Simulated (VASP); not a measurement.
Input of a VASP 6.6.1 run:

The input POSCAR:

```
CaF2
1.0
    3.5921430406      0.0000000000      0.0000000000
   -1.7960715203      3.1108871272      0.0000000000
    0.0000000000      0.0000000000     32.0000000000
Ca F
1 2
Direct
    0.0000000000      0.0000000000      0.5000000000
    0.3333333333      0.6666666667      0.5300842077
    0.6666666667      0.3333333333      0.4699157923
```

Contents of INCAR.step1:

```
SYSTEM = CaF2
PREC = Accurate
ENCUT = 520
EDIFF = 1E-6
ISMEAR = 0
SIGMA = 0.02
LREAL = .False.
LASPH = .True.
NELM = 120
ALGO = Normal
ISIF = 2
LWAVE = .False.
LCHARG = .True.
LDIPOL = .True.
IDIPOL = 3
DIPOL = 0.5 0.5 0.500
GGA = PE
IVDW = 12
NBANDS = 19
GGA_COMPAT = .False.
NEDOS = 2001
LORBIT = 11
NELMDL = -8
```

The input KPOINTS.step1:

```
regular mesh
0
Gamma
  6 6 1
  0 0 0
```

INCAR.step2

```
SYSTEM = CaF2
PREC = Accurate
ENCUT = 520
EDIFF = 1E-6
ISMEAR = -5
SIGMA = 0.02
LREAL = .False.
LASPH = .True.
NELM = 120
ALGO = Normal
ISIF = 2
LWAVE = .False.
LCHARG = .False.
LDIPOL = .True.
IDIPOL = 3
DIPOL = 0.5 0.5 0.500
GGA = PE
IVDW = 12
LORBIT = 10
NEDOS = 1001
ICHARG = 11
GGA_COMPAT = .False.
NELMDL = -8
```

Contents of KPOINTS.step2:

```
regular mesh
0
Gamma
  9 9 1
  0 0 0
```

Potentials or basis: VASP PAW PBE potentials, release 64 (Ca_sv, F).

Command:

```bash
$ cat potpaw_PBE.64/Ca_sv/POTCAR potpaw_PBE.64/F/POTCAR > POTCAR
$ cp INCAR.step1 INCAR
$ cp KPOINTS.step1 KPOINTS
$ mpirun -np 1 vasp_std > vasp.out
$ cp INCAR.step2 INCAR
$ cp KPOINTS.step2 KPOINTS
$ mpirun -np 1 vasp_std > vasp.out
```

Task: Predict the dispersion energy per atom.

Result: -0.073 eV.

The VASP run behind this (3 atoms in its input) took 2.9 min (wall time) on one MPI rank of Intel Xeon 8481C. The host was shared with other jobs, which can slow a run.
